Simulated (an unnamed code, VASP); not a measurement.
**FeO: VASP beside the unnamed code**

```
Fe O
1.0
     2.66436   -1.51420    0.00000
     2.66436    1.51420    0.00000
    -0.23274    0.00000    5.23408
Fe O
2 2
Cartesian
  -0.1164 0.0000 2.6170
  0.0000 0.0000 0.0000
  1.6144 0.0000 3.8957
  3.4816 0.0000 1.3384
```

Change from the starting cell: volume scaled by 0.98.

Alike in both runs: task single point; functional PBEsol; k mesh 10 × 10 × 5; occupations fermi-dirac, width 0.05 eV; collinear spin.

|  | VASP | unnamed code |
| --- | --- | --- |
| version | VASP 6.6.1 | unnamed code |
| potentials or method | VASP PAW PBE potentials, release 64 (Fe, O), cutoff 520 eV | all-electron LAPW, scalar-relativistic |

|  | VASP | unnamed code | unnamed code less VASP |
| --- | --- | --- | --- |
| gap on the k mesh at the Fermi level (eV) | none | none | - |
| pressure (GPa) | -14.4 | -18.6 | -4.17 |
| traceless stress, the component that is largest in VASP (GPa) | 3.20 | 5.87 | +2.675 |
| rms of the force components (eV/Å) | 0.080 | 0.081 | +0.0013 |
| net moment per atom (μB) | 2.00 | 0.01 | -1.987 |
| size of the moment on the site where the two differ most (μB) | 0.32 | 0.01 | -0.313 |

The net moments are unlike, so the other rows may belong to different states. VASP's potentials were made for PBE, not for PBEsol. Site moments also hang on the region over which each program counts them. Atom by atom the forces differ by 0.003 eV/Å (rms over components). A gap of «none» marks a metal or a gap that the smearing closes. The unnamed code ran all-electron here, and VASP with PAW potentials.

How long it took:

- unnamed code: 94 s of wall time on 4 threads of an Arm Neoverse V1, started by `dft run input.yaml --threads 4 --pin off --max-ram 12288MiB --backend cpu --events-out ev --progress --plain --runs-dir out`.

Each run was timed once on a host shared with other jobs, which can slow it. A run may also have computed things that aren't shown. The unnamed code was a development build.
